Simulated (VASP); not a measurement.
# ZnS (Cm) in VASP: single point with r2SCAN

Aim: the single point of ZnS with r2SCAN.

Program: VASP 6.6.1. These are calculated values, not measurements. Logs are shortened: lines on timing, memory, paths and dates and some standing lists are left out, and cuts for length are marked.

## 1. The cell of the first run

It takes space group Cm (No. 8, monoclinic). The conventional cell has a = 6.601 Å, b = 3.811 Å, c = 6.234 Å, α = 90.00°, β = 90.00°, γ = 90.00°. Within 2.9 Å of Zn (site symmetry m) lie 4 S at 2.18 to 2.53 Å. Zn (site symmetry m) has 4 S at 2.05 to 2.49 Å within 2.7 Å. S (site symmetry m) has 4 Zn at 2.05 to 2.49 Å within 2.7 Å. Within 2.9 Å of S (site symmetry m) lie 4 Zn at 2.18 to 2.53 Å.

## 2. Single point, r2SCAN

Input file POSCAR:

```
ZnS
1.0
    3.8109987816      0.0000000000      0.0000000000
   -1.9054993908      3.3004217586      0.0000000000
    0.0000000000      0.0000000000      6.2340000000
Zn S
2 2
Direct
    0.3333333333      0.6666666667      0.0000000000
    0.6666666667      0.3333333333      0.5000000000
    0.2577109579      0.6288554789      0.3980448598
    0.5910442912      0.2955221456      0.8980448598
```

Input file INCAR.step1:

```
SYSTEM = ZnS
  PREC = Accurate
  ENCUT = 520
  ISMEAR = 0
  SIGMA = 0.05
  LREAL = .FALSE.
  LASPH = .TRUE.
  NELM = 60
  NBANDS = 26
  GGA = PE
  ALGO = Normal
  EDIFF = 1E-4
  LWAVE = .TRUE.
  LCHARG = .FALSE.
```

Input file INCAR.step2:

```
SYSTEM = ZnS
  PREC = Accurate
  ENCUT = 520
  EDIFF = 1E-7
  ISMEAR = 0
  SIGMA = 0.05
  LREAL = .FALSE.
  LASPH = .TRUE.
  NELM = 60
  ALGO = Normal
  ISIF = 2
  LWAVE = .FALSE.
  LCHARG = .FALSE.
  METAGGA = R2SCAN
  LMIXTAU = .TRUE.
  NBANDS = 26
  ISTART = 1
```

Input file KPOINTS:

```
regular mesh
0
G
  6 6 4
  0 0 0
```

Potentials or basis: VASP PAW PBE potentials, release 64 (Zn, S).

Launch:

```console
cat potpaw_PBE.64/Zn/POTCAR potpaw_PBE.64/S/POTCAR > POTCAR
cp INCAR.step1 INCAR
mpirun -np 1 vasp_std > vasp.out
cp INCAR.step2 INCAR
mpirun -np 1 vasp_std > vasp.out
```

OUTCAR:

```text
SYSTEM = ZnS
   PREC = Accurate
   ENCUT = 520
   EDIFF = 1E-7
   ISMEAR = 0
   LREAL = .FALSE.
   LASPH = .TRUE.
   NELM = 60
   ISIF = 2
   METAGGA = R2SCAN
   ISTART = 1

 ion  position               nearest neighbor table
   1  0.333  0.667  0.000-   4 2.18   4 2.18   3 2.49   4 2.53
   2  0.667  0.333  0.500-   3 2.05   3 2.42   3 2.42   4 2.49
   3  0.258  0.629  0.398-   2 2.05   2 2.42   2 2.42   1 2.49
   4  0.591  0.296  0.898-   1 2.18   1 2.18   2 2.49   1 2.53

  LATTYP: Found a hexagonal cell.
 ALAT       =     3.8109987816
 C/A-ratio  =     1.6357916539

  Lattice vectors:

 A1 = (   3.8109987816,   0.0000000000,   0.0000000000)
 A2 = (  -1.9054993908,   3.3004217586,   0.0000000000)
 A3 = (   0.0000000000,   0.0000000000,   6.2340000000)

Analysis of symmetry for initial positions (statically):
=====================================================================
 Subroutine PRICEL returns:
 Original cell was already a primitive cell.

 Routine SETGRP: Setting up the symmetry group for a
 hexagonal supercell.

 Subroutine GETGRP returns: Found  2 space group operations
 (whereof  2 operations were pure point group operations)
 out of a pool of 24 trial point group operations.

The static configuration has the point symmetry C_1h.

Analysis of symmetry for dynamics (positions and initial velocities):
=====================================================================
 Subroutine PRICEL returns:
 Original cell was already a primitive cell.

 Routine SETGRP: Setting up the symmetry group for a
 hexagonal supercell.

 Subroutine GETGRP returns: Found  2 space group operations
 (whereof  2 operations were pure point group operations)
 out of a pool of 24 trial point group operations.

The dynamic configuration has the point symmetry C_1h.

 Subroutine INISYM returns: Found  2 space group operations
 (whereof  2 operations are pure point group operations),
 and found     1 'primitive' translations

----------------------------------------------------------------------------------------

                                     Primitive cell

  volume of cell :      78.4106

  direct lattice vectors                    reciprocal lattice vectors
     3.810998782  0.000000000  0.000000000     0.262398405  0.151495789  0.000000000
    -1.905499391  3.300421759  0.000000000     0.000000000  0.302991579  0.000000000
     0.000000000  0.000000000  6.234000000     0.000000000  0.000000000  0.160410651

  length of vectors
     3.810998782  3.810998782  6.234000000     0.302991579  0.302991579  0.160410651

  position of ions in fractional coordinates (direct lattice)
     0.333333333  0.666666667  0.000000000
     0.666666667  0.333333333  0.500000000
     0.257710958  0.628855479  0.398044860
     0.591044291  0.295522146  0.898044860

  ion indices of the primitive-cell ions
   primitive index   ion index
                 1           1
                 2           2
                 3           3
                 4           4

----------------------------------------------------------------------------------------

 KPOINTS: regular mesh

Automatic generation of k-mesh.
 Grid dimensions read from file:
 generate k-points for:    6    6    4

 Generating k-lattice:

  Cartesian coordinates                     Fractional coordinates (reciprocal lattice)
     0.043733067  0.025249298  0.000000000     0.166666667  0.000000000  0.000000000
     0.000000000  0.050498596  0.000000000     0.000000000  0.166666667  0.000000000
     0.000000000  0.000000000  0.040102663     0.000000000  0.000000000  0.250000000

  Length of vectors
     0.050498596  0.050498596  0.040102663

  Shift w.r.t. Gamma in fractional coordinates (k-lattice)
     0.000000000  0.000000000  0.000000000

 Subroutine IBZKPT returns following result:
 ===========================================

 Found     47 irreducible k-points:

 Following reciprocal coordinates:
            Coordinates               Weight
  0.000000  0.000000  0.000000      1.000000
  0.166667  0.000000  0.000000      2.000000
  0.000000  0.166667  0.000000      4.000000
  0.333333  0.000000  0.000000      2.000000
  0.000000  0.333333  0.000000      4.000000
  0.500000  0.000000  0.000000      1.000000
[... 16 lines left out ...]
  0.500000  0.000000  0.250000      2.000000
  0.000000  0.500000  0.250000      4.000000
 [... further k-points ...]
   k-points           NKPTS =     47   k-points in BZ     NKDIM =     47   number of bands    NBANDS=     26
   number of dos      NEDOS =    301   number of ions     NIONS =      4
   total plane-waves  NPLWV =  37632
   dimension x,y,z NGX =    28 NGY =   28 NGZ =   48
   dimension x,y,z NGXF=    56 NGYF=   56 NGZF=   96
   ions per type =               2   2
   NGX,Y,Z   is equivalent  to a cutoff of  12.21, 12.21, 12.80 a.u.
   NGXF,Y,Z  is equivalent  to a cutoff of  24.43, 24.43, 25.60 a.u.
 SYSTEM =  ZnS
   PREC   = accura    normal or accurate (medium, high low for compatibility)
   ISTART =      1    job   : 0-new  1-cont  2-samecut
   ICHARG =      0    charge: 1-file 2-atom 10-const
   ISPIN  =      1    spin polarized calculation?
   LNONCOLLINEAR =      F non collinear calculations
   LSORBIT =      F    spin-orbit coupling
   LASPH  =      T    aspherical Exc in radial PAW
   ENCUT  =  520.0 eV  38.22 Ry    6.18 a.u.   7.09  7.09 11.59*2*pi/ulx,y,z
   NELM   =     60;   NELMIN=  2; NELMDL=  0     # of ELM steps
   EDIFF  = 0.1E-06   stopping-criterion for ELM
   LREAL  =      F    real-space projection
   EDIFFG = 0.1E-05   stopping-criterion for IOM
   NSW    =      0    number of steps for IOM
   IBRION =     -1    ionic relax: 0-MD 1-quasi-New 2-CG
   NFREE  =      0    steps in history (QN), initial steepest desc. (CG)
   ISIF   =      2    stress and relaxation
   ISYM   =      2    0-nonsym 1-usesym 2-fastsym
   POTIM  = 0.5000    time-step for ionic-motion
   TEBEG  =    0.0;   TEEND  =   0.0 temperature during run
   PSTRESS=    0.0 pullay stress
   NELECT =      36.0000    total number of electrons
   NUPDOWN=      -1.0000    fix difference up-down
   EMIN   =  10.00;   EMAX   =-10.00  energy-range for DOS
   EFERMI =   0.00;   METHOD = LEGACY
   ISMEAR =     0;   SIGMA  =   0.05  broadening in eV -4-tet -1-fermi 0-gaus
   EFERMI_NEDOS =   21; number of points for ismear=-14 and -15
   IALGO  =     38    algorithm
   IMIX   =      4    mixing-type and parameters
     AMIX     =   0.40;   BMIX     =  1.00
     AMIX_MAG =   1.60;   BMIX_MAG =  1.00
  volume/ion in A,a.u.               =      19.60       132.29
  Fermi-wavevector in a.u.,A,eV,Ry     =   1.262944  2.386617 21.701656  1.595027
  Thomas-Fermi vector in A             =   2.396326
   LORBIT       =      0    0 simple, 1 ext, 2 COOP (PROOUT), +10 PAW based schemes
   METAGGA = R2SCAN    functional components
   LHFCALC =     F    Hartree Fock is set to
   AEXX    =    0.0000 exact exchange contribution
   IVDW    =     0    specifies the selected vdW correction
   LEPSILON=     F    determine dielectric tensor
   LRPA    =     F    only Hartree local field effects (RPA)
 non-spin polarized calculation
 Gauss-broadening in eV      SIGMA  =   0.05
  energy-cutoff  :      520.00
  volume of cell :       78.41
 maximum number of plane-waves:      2133
   NGX = 15   NGY = 15   NGZ = 23

 number of electron      35.9999976 magnetization

 Free energy of the ion-electron system (eV)
  ---------------------------------------------------
  ext. energy  EPLUGINS =         0.00000000
  ---------------------------------------------------
  free energy    TOTEN  =       -37.10200206 eV

  energy without entropy =      -37.10200206  energy(sigma->0) =      -37.10200206

 E-fermi :   2.2456     XC(G=0): -10.2947

 val. band max:        1.9623774332   @ k =   0.0000   0.0000   0.0000
 cond. band min:       4.7639804192   @ k =   0.0000   0.0000   0.0000
 fundamental gap:      2.8016029860
 Fermi energy:         2.2455756461

 k-point     1 :       0.0000    0.0000    0.0000
  band No.  band energies     occupation
      1     -11.9345      2.00000
      2     -11.0424      2.00000
      3      -4.9911      2.00000
      4      -4.9101      2.00000
      5      -4.7478      2.00000
      6      -4.7437      2.00000
[... 18 lines left out ...]
     25      10.2848      0.00000
     26      11.7336      0.00000

 k-point     2 :       0.1667    0.0000    0.0000
  band No.  band energies     occupation
      1     -11.7459      2.00000
      2     -10.9343      2.00000
      3      -4.9841      2.00000
      4      -4.8772      2.00000
      5      -4.7382      2.00000
      6      -4.6641      2.00000
[... 18 lines left out ...]
     25      10.5912      0.00000
     26      10.9529      0.00000

 k-point     3 :       0.0000    0.1667    0.0000
  band No.  band energies     occupation
      1     -11.7440      2.00000
      2     -10.9282      2.00000
      3      -4.9704      2.00000
      4      -4.9259      2.00000
      5      -4.7262      2.00000
      6      -4.6553      2.00000
[... 18 lines left out ...]
     25      10.5832      0.00000
     26      11.0910      0.00000

 k-point     4 :       0.3333    0.0000    0.0000
  band No.  band energies     occupation
      1     -11.2966      2.00000
      2     -10.7361      2.00000
      3      -4.8931      2.00000
      4      -4.8148      2.00000
      5      -4.7082      2.00000
      6      -4.5247      2.00000
[... 18 lines left out ...]
     25      11.2357      0.00000
     26      12.3469      0.00000
[... 496 lines left out ...]
      1     -11.2054      2.00000
      2     -10.8343      2.00000
      3      -4.9094      2.00000
      4      -4.8155      2.00000
      5      -4.7266      2.00000
      6      -4.5439      2.00000
[... 18 lines left out ...]
     25      11.3512      0.00000
     26      12.4858      0.00000

 k-point    23 :       0.5000    0.0000    0.2500
  band No.  band energies     occupation
      1     -10.9476      2.00000
      2     -10.7191      2.00000
      3      -4.7822      2.00000
      4      -4.7576      2.00000
      5      -4.7127      2.00000
      6      -4.5179      2.00000
[... 18 lines left out ...]
     25      12.2975      0.00000
     26      13.5334      0.00000

 k-point    24 :       0.0000    0.5000    0.2500
  band No.  band energies     occupation
      1     -10.9400      2.00000
      2     -10.6869      2.00000
      3      -4.8545      2.00000
      4      -4.8045      2.00000
      5      -4.6903      2.00000
      6      -4.5474      2.00000
[... 18 lines left out ...]
     25      12.2968      0.00000
     26      13.6616      0.00000

 [... further k-points ...]

------------------------ aborting loop because EDIFF is reached ----------------------------------------

  FORCE on cell =-STRESS in cart. coord.  units (eV):
  Direction    XX          YY          ZZ          XY          YZ          ZX
  --------------------------------------------------------------------------------------
  -------------------------------------------------------------------------------------
  Total        3.4986899      2.4885634     -0.5887066      0.8747952     -1.0879220     -1.8843072
  in kB       71.4892897     50.8492145    -12.0291353     17.8748295    -22.2296849    -38.5023508
  external PRESSURE =      36.7697896 kB  Pullay stress =       0.0000000 kB

 VOLUME and BASIS-vectors are now :
 -----------------------------------------------------------------------------
  energy-cutoff  :      520.00
  volume of cell :       78.41
      direct lattice vectors                 reciprocal lattice vectors
     3.810998782  0.000000000  0.000000000     0.262398405  0.151495789  0.000000000
    -1.905499391  3.300421759  0.000000000     0.000000000  0.302991579  0.000000000
     0.000000000  0.000000000  6.234000000     0.000000000  0.000000000  0.160410651

 POSITION                                       TOTAL-FORCE (eV/Angst)
 -----------------------------------------------------------------------------------
     -0.00000      2.20028      0.00000        -1.174561     -0.678133      0.902939
      1.90550      1.10014      3.11700        -2.618678     -1.511894      1.135285
     -0.21615      2.07549      2.48141         2.649951      1.529950     -1.124314
      1.68935      0.97535      5.59841         1.143289      0.660078     -0.913910
 -----------------------------------------------------------------------------------
    total drift:                                0.014861      0.008315      0.013363

  FREE ENERGIE OF THE ION-ELECTRON SYSTEM (eV)
  ---------------------------------------------------
  free  energy   TOTEN  =       -37.1020020573 eV

  energy  without entropy=      -37.1020020573  energy(sigma->0) =      -37.10200206
```

It took 4.2 min on 1 thread of Intel Xeon Platinum 8124M at 3.00GHz (Skylake/Cascade Lake), shared host; peak memory 0.25 GiB.

Results:

- Free energy: -37.1020 eV
- Pressure: 3.7 GPa
- Largest force: 3.260 eV/Å
- Band gap on the k mesh: 2.80 eV

Forces on the atoms (eV/Å):
```
Zn  -1.175 -0.678  0.903
Zn  -2.619 -1.512  1.135
S    2.650  1.530 -1.124
S    1.143  0.660 -0.914
```

Stress tensor (GPa, compression positive):
```
 7.15  1.79 -3.85
 1.79  5.08 -2.22
-3.85 -2.22 -1.20
```

Levels at points of the mesh, in eV from the valence-band top:
| k point | band 16 | band 17 | band 18 | band 19 | band 20 | band 21 |
| --- | --- | --- | --- | --- | --- | --- |
| (0.00, 0.00, 0.00) | -0.07 | -0.03 | 0.00 | 2.80 | 3.32 | 6.55 |
| (0.50, 0.00, 0.00) | -2.45 | -1.56 | -1.25 | 3.72 | 4.81 | 5.46 |
| (0.00, 0.50, 0.00) | -2.23 | -1.69 | -0.99 | 3.71 | 4.67 | 5.30 |
| (0.00, 0.00, 0.50) | -0.90 | -0.21 | -0.18 | 3.92 | 3.95 | 6.53 |
| (0.50, 0.00, 0.50) | -1.81 | -1.73 | -1.30 | 3.57 | 4.42 | 4.92 |
| (0.00, 0.50, 0.50) | -1.92 | -1.42 | -1.28 | 3.74 | 4.16 | 5.08 |

Caveat: the cell differs from its parent crystal (all S atoms moved +0.263 Å, as atom 3 towards its neighbour atom 2 (Zn) at 2.314 Å); the stress differs along the axes, from -1 to 7 GPa; the PAW data sets were made with another functional, which shifts forces and pressure a little.
